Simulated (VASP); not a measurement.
# PbSe (Fm-3m) in VASP: relaxation of cell and atoms with LDA

Aim: the relaxation of cell and atoms of PbSe with LDA.

Everything below comes from runs of VASP 6.6.1. Logs are shortened: lines on timing, memory, paths and dates and some standing lists are left out, and cuts for length are marked.

## Step 1: The cell of the first run

Symmetry: Fm-3m, No. 225, cubic system. The conventional cell has a = 6.121 Å, b = 6.121 Å, c = 6.121 Å, α = 90.00°, β = 90.00°, γ = 90.00°. Within 4.0 Å of Pb (site symmetry m-3m) lie 6 Se at 3.06 Å. Within 4.0 Å of Se (site symmetry m-3m) lie 6 Pb at 3.06 Å.

## Step 2: Relaxation of cell and atoms, LDA

INCAR reads:

```
SYSTEM = PbSe
ALGO = Normal
EDIFF = 1E-7
EDIFFG = -0.05
ENCUT = 500
GGA_COMPAT = .False.
IBRION = 2
ISIF = 3
ISMEAR = 0
LASPH = .True.
LCHARG = .False.
LREAL = .False.
LWAVE = .False.
NELM = 120
NELMIN = 4
NSW = 80
PREC = Accurate
SIGMA = 0.01
```

KPOINTS reads:

```
k-points
0
Gamma
  6 6 6
  0 0 0
```

POSCAR reads:

```
PbSe
1.0
    4.3284130000      0.0000000000      0.0000000000
    2.1642065000      3.7485156161      0.0000000000
    2.1642065000      1.2495052054      3.5341344153
Pb Se
1 1
Direct
    0.0000000000      0.0000000000      0.0000000000
    0.5000000000      0.5000000000      0.5000000000
```

Potentials or basis: VASP PAW LDA potentials, release 64 (Pb_d, Se).

On the command line:

```
> cat potpaw_LDA.64/Pb_d/POTCAR potpaw_LDA.64/Se/POTCAR > POTCAR
> mpirun -np 1 vasp_std > vasp.out
```

OUTCAR:

```text
SYSTEM = PbSe
   EDIFF = 1E-7
   EDIFFG = -0.05
   ENCUT = 500
   IBRION = 2
   ISIF = 3
   ISMEAR = 0
   LASPH = .True.
   LREAL = .False.
   NELM = 120
   NELMIN = 4
   NSW = 80
   PREC = Accurate

 ion  position               nearest neighbor table
   1  0.000  0.000  0.000-   2 3.06   2 3.06   2 3.06   2 3.06   2 3.06   2 3.06
   2  0.500  0.500  0.500-   1 3.06   1 3.06   1 3.06   1 3.06   1 3.06   1 3.06

  LATTYP: Found a face centered cubic cell.
 ALAT       =     6.1213003682

  Lattice vectors:

 A1 = (   4.3284130000,   0.0000000000,   0.0000000000)
 A2 = (   2.1642065000,   3.7485156161,   0.0000000000)
 A3 = (   2.1642065000,   1.2495052054,   3.5341344153)

Analysis of symmetry for initial positions (statically):
=====================================================================
 Subroutine PRICEL returns:
 Original cell was already a primitive cell.

 Routine SETGRP: Setting up the symmetry group for a
 face centered cubic supercell.

 Subroutine GETGRP returns: Found 48 space group operations
 (whereof 48 operations were pure point group operations)
 out of a pool of 48 trial point group operations.

The static configuration has the point symmetry O_h .

Analysis of symmetry for dynamics (positions and initial velocities):
=====================================================================
 Subroutine PRICEL returns:
 Original cell was already a primitive cell.

 Routine SETGRP: Setting up the symmetry group for a
 face centered cubic supercell.

 Subroutine GETGRP returns: Found 48 space group operations
 (whereof 48 operations were pure point group operations)
 out of a pool of 48 trial point group operations.

The dynamic configuration has the point symmetry O_h .

 Subroutine INISYM returns: Found 48 space group operations
 (whereof 48 operations are pure point group operations),
 and found     1 'primitive' translations

----------------------------------------------------------------------------------------

                                     Primitive cell

  volume of cell :      57.3418

  direct lattice vectors                    reciprocal lattice vectors
     4.328413000  0.000000000  0.000000000     0.231031558 -0.133386132 -0.094318239
     2.164206500  3.748515616  0.000000000     0.000000000  0.266772265 -0.094318239
     2.164206500  1.249505205  3.534134415     0.000000000  0.000000000  0.282954716

  length of vectors
     4.328413000  4.328413000  4.328413000     0.282954716  0.282954716  0.282954716

  position of ions in fractional coordinates (direct lattice)
     0.000000000  0.000000000  0.000000000
     0.500000000  0.500000000  0.500000000

  ion indices of the primitive-cell ions
   primitive index   ion index
                 1           1
                 2           2

[... 61 lines left out ...]
   NELM   =    120;   NELMIN=  4; NELMDL= -5     # of ELM steps
   EDIFF  = 0.1E-06   stopping-criterion for ELM
   LREAL  =      F    real-space projection
   EDIFFG = -.5E-01   stopping-criterion for IOM
   NSW    =     80    number of steps for IOM
   IBRION =      2    ionic relax: 0-MD 1-quasi-New 2-CG
   NFREE  =      1    steps in history (QN), initial steepest desc. (CG)
   ISIF   =      3    stress and relaxation
   ISYM   =      2    0-nonsym 1-usesym 2-fastsym
   POTIM  = 0.5000    time-step for ionic-motion
   TEBEG  =    0.0;   TEEND  =   0.0 temperature during run
   PSTRESS=    0.0 pullay stress
   NELECT =      20.0000    total number of electrons
   NUPDOWN=      -1.0000    fix difference up-down
   EMIN   =  10.00;   EMAX   =-10.00  energy-range for DOS
   EFERMI =   0.00;   METHOD = LEGACY
   ISMEAR =     0;   SIGMA  =   0.01  broadening in eV -4-tet -1-fermi 0-gaus
   EFERMI_NEDOS =   21; number of points for ismear=-14 and -15
   IALGO  =     38    algorithm
   IMIX   =      4    mixing-type and parameters
     AMIX     =   0.40;   BMIX     =  1.00
     AMIX_MAG =   1.60;   BMIX_MAG =  1.00
  volume/ion in A,a.u.               =      28.67       193.48
  Fermi-wavevector in a.u.,A,eV,Ry     =   1.152377  2.177676 18.068157  1.327972
  Thomas-Fermi vector in A             =   2.289028
   LORBIT       =      0    0 simple, 1 ext, 2 COOP (PROOUT), +10 PAW based schemes
   GGA     = CA    functional components
   LHFCALC =     F    Hartree Fock is set to
   AEXX    =    0.0000 exact exchange contribution
   IVDW    =     0    specifies the selected vdW correction
   LEPSILON=     F    determine dielectric tensor
   LRPA    =     F    only Hartree local field effects (RPA)
 conjugate gradient relaxation of ions
 non-spin polarized calculation
 Gauss-broadening in eV      SIGMA  =   0.01
  energy-cutoff  :      500.00
  volume of cell :       57.34
 maximum number of plane-waves:      1470
   NGX = 15   NGY = 15   NGZ = 15

--------------------------------------- Ionic step        1  -------------------------------------------

 number of electron      19.9999997 magnetization

 Free energy of the ion-electron system (eV)
  ---------------------------------------------------
  ext. energy  EPLUGINS =         0.00000000
  ---------------------------------------------------
  free energy    TOTEN  =        -9.44887036 eV

  energy without entropy =       -9.44887036  energy(sigma->0) =       -9.44887036

 E-fermi :   4.9535     XC(G=0):  -9.8461

 val. band max:        4.9067826089   @ k =   0.5000   0.0000  -0.0000
 cond. band min:       5.0701604883   @ k =   0.5000   0.0000  -0.0000
 fundamental gap:      0.1633778793
 Fermi energy:         4.9535302424

 k-point     1 :       0.0000    0.0000    0.0000
  band No.  band energies     occupation
      1     -11.8698      2.00000
      2     -11.8698      2.00000
      3     -11.8677      2.00000
      4     -11.8677      2.00000
      5     -11.8677      2.00000
      6      -8.7087      2.00000
      7      -1.4748      2.00000
      8       3.0377      2.00000
      9       3.0377      2.00000
     10       3.0377      2.00000
     11       9.5086      0.00000
     12       9.5086      0.00000
     13       9.5086      0.00000
     14      11.3829      0.00000
[... 324 lines left out ...]
--------------------------------------- Ionic step        3  -------------------------------------------

 number of electron      20.0000005 magnetization

 Free energy of the ion-electron system (eV)
  ---------------------------------------------------
  ext. energy  EPLUGINS =         0.00000000
  ---------------------------------------------------
  free energy    TOTEN  =        -9.46301213 eV

  energy without entropy =       -9.46297156  energy(sigma->0) =       -9.46299184

 E-fermi :   5.4715     XC(G=0): -10.0273

 val. band max:        5.4586796795   @ k =   0.5000   0.0000  -0.0000
 cond. band min:       5.4842862383   @ k =   0.5000   0.0000  -0.0000
 fundamental gap:      0.0256065587
 Fermi energy:         5.4714829588

 k-point     1 :       0.0000    0.0000    0.0000
  band No.  band energies     occupation
      1     -11.4333      2.00000
      2     -11.4333      2.00000
      3     -11.4289      2.00000
      4     -11.4289      2.00000
      5     -11.4289      2.00000
      6      -8.5443      2.00000
      7      -0.8962      2.00000
      8       3.3658      2.00000
      9       3.3658      2.00000
     10       3.3658      2.00000
     11      10.1111      0.00000
     12      10.1111      0.00000
     13      10.1111      0.00000
     14      11.8115      0.00000
[... 282 lines left out ...]
  FREE ENERGIE OF THE ION-ELECTRON SYSTEM (eV)
  ---------------------------------------------------
  free  energy   TOTEN  =        -9.4630121268 eV

  energy  without entropy=       -9.4629715620  energy(sigma->0) =       -9.46299184

 reached required accuracy - stopping structural energy minimisation
```

OSZICAR:

```text
N       E                     dE             d eps       ncg     rms          rms(c)
DAV:   1     0.152778684416E+03    0.15278E+03   -0.95030E+03   456   0.140E+03
DAV:   2     0.323721308088E+01   -0.14954E+03   -0.14685E+03   460   0.344E+02
DAV:   3    -0.940609835621E+01   -0.12643E+02   -0.12598E+02   592   0.105E+02
[... 26 lines left out ...]
DAV:   4    -0.946301892285E+01   -0.29458E-04   -0.58702E-04   454   0.255E-01    0.206E-02
DAV:   5    -0.946301172240E+01    0.72005E-05   -0.81321E-05   544   0.130E-01    0.150E-02
DAV:   6    -0.946301239526E+01   -0.67287E-06   -0.10149E-05   472   0.424E-02    0.281E-03
DAV:   7    -0.946301218255E+01    0.21271E-06   -0.69411E-07   490   0.119E-02    0.175E-03
DAV:   8    -0.946301212675E+01    0.55797E-07   -0.28171E-07   472   0.784E-03
   3 F= -.94630121E+01 E0= -.94629918E+01  d E =-.141418E-01
```

CONTCAR:

```text
PbSe
   1.00000000000000
     4.2709714106695262    0.0000000000000000    0.0000000000000000
     2.1354857053347631    3.6987697405048943   -0.0000000000004692
     2.1354857053347631    1.2329232468674134    3.4872335540101740
  Pb              Se
     1     1
Direct
     0.0000000000000000    0.0000000000000000    0.0000000000000000
     0.5000000000000000    0.5000000000000000    0.5000000000000000

  0.00000000E+00  0.00000000E+00  0.00000000E+00
  0.00000000E+00  0.00000000E+00  0.00000000E+00
```

Wall time 19 s (1 thread of Intel Xeon 8481C, shared host); peak memory 0.17 GiB.

Results:

- Free energy: -9.4630 eV
- Relaxed volume: 27.54 Å³/atom
- Relaxed cell: a = 4.271 Å, b = 4.271 Å, c = 4.271 Å, α = 60.00°, β = 60.00°, γ = 60.00°
- Space group after relaxing (to 0.1 Å): Fm-3m (No. 225)
- Energy gained by relaxing: 7.1 meV/atom
- Ionic steps: 3
- Pressure after relaxing: 0.1 GPa
- Band gap on the k mesh: 0.03 eV

The path:
| step | energy change (eV) | largest force (eV/Å) | pressure (GPa) | volume (Å³) |
| --- | --- | --- | --- | --- |
| 1 | 0.0000 | 0.0000 | -2.05 | 57.34 |
| 2 | -0.0125 | 0.0000 | 0.56 | 54.36 |
| 3 | -0.0141 | 0.0000 | 0.10 | 55.09 |

Final structure:
```
Pb Se
1.0
     4.27097    0.00000    0.00000
     2.13549    3.69877    0.00000
     2.13549    1.23292    3.48723
Pb Se
1 1
Direct
  0.00000 0.00000 0.00000
  0.50000 0.50000 0.50000
```

Levels at points of the mesh, in eV from the valence-band top:
| k point | band 6 | band 7 | band 8 | band 9 | band 10 | band 11 | band 12 | band 13 | band 14 |
| --- | --- | --- | --- | --- | --- | --- | --- | --- | --- |
| (0.00, 0.00, 0.00) | -14.00 | -6.35 | -2.09 | -2.09 | -2.09 | 4.65 | 4.65 | 4.65 | 6.35 |
| (0.50, 0.00, 0.00) | -12.83 | -9.13 | -1.64 | -1.64 | 0.00 | 0.03 | 1.48 | 1.48 | 8.43 |
| (0.50, 0.50, 0.00) | -12.39 | -7.56 | -5.40 | -3.54 | -3.54 | 3.41 | 5.63 | 5.63 | 6.08 |

Caveat: spin-orbit coupling is left out, which moves the levels of the heavy elements. Zero-point motion and thermal expansion aren't in these numbers.
